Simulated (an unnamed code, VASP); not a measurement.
**Zn3CdTe4 in VASP and in the unnamed code**

```
CELL_PARAMETERS angstrom
-4.46014 0.00019 0.00097
0.00113 -0.00088 -6.24234
0.00036 -8.93990 -0.00036
ATOMIC_POSITIONS crystal
Zn 0.99971 0.99971 0.24183
Zn 0.50016 0.49845 0.99992
Zn 0.99980 0.99968 0.75832
Cd 0.50019 0.49982 0.49991
Te 0.49984 0.24037 0.23834
Te 0.00012 0.74208 0.00007
Te 0.49994 0.24036 0.76156
Te 0.00024 0.77953 0.50006
```

Change from the starting cell: cell x1, atoms moved at random (sigma 0.05 Å) and cell strained at random (1.5 %), then relaxed without symmetry.

Alike in both runs: functional PBE; k mesh 4 × 2 × 2; occupations gaussian, width 0.1 eV; no spin polarisation.

The unnamed code relaxed the structure, and its values are those at the end. VASP's run is a single point on that final structure, the one shown.

|  | VASP | unnamed code |
| --- | --- | --- |
| version | VASP 6.6.1 | unnamed code |
| potentials or method | VASP PAW PBE potentials, release 64 (Zn, Cd, Te) | scalar-relativistic, plane waves, PAW |
| plane-wave cutoff (eV) | 520 | 420 |
| valence electrons in the cell | 72 | 120 |

|  | VASP | unnamed code | unnamed code less VASP |
| --- | --- | --- | --- |
| gap on the k mesh at the Fermi level (eV) | 0.87 | 0.88 | +0.001 |
| least direct gap on the mesh (eV) | 0.87 | 0.88 | +0.001 |
| pressure (GPa) | 0.1 | 0.0 | -0.09 |
| rms of the force components (eV/Å) | 0.003 | 0.002 | -0.0017 |

VASP's potentials hold 72 valence electrons a cell and the unnamed code's 120, so a difference there can come from the potentials and not from the codes.

The k mesh is coarse, so the values compare programs but aren't converged. Spin-orbit coupling is off throughout.

Time and hardware:

|  | VASP | unnamed code |
| --- | --- | --- |
| wall time | not given | 13 s |
| run on | 1 core | 4 threads |
| processor | AMD EPYC 9R45 (Zen 5) | Intel Xeon 6975P-C (Granite Rapids) |
| launch command | `mpirun -np 1 vasp_std > vasp.out` | `dft run input.yaml --threads 4 --pin off --max-ram 8192MiB --backend cpu --events-out ev --progress --plain --runs-dir out` |

Each time is that of a single run on a host shared with other jobs, which can slow it. The unnamed code's time covers its whole relaxation, of 5 steps. The unnamed code was a development build. These times show the scale of the cost.
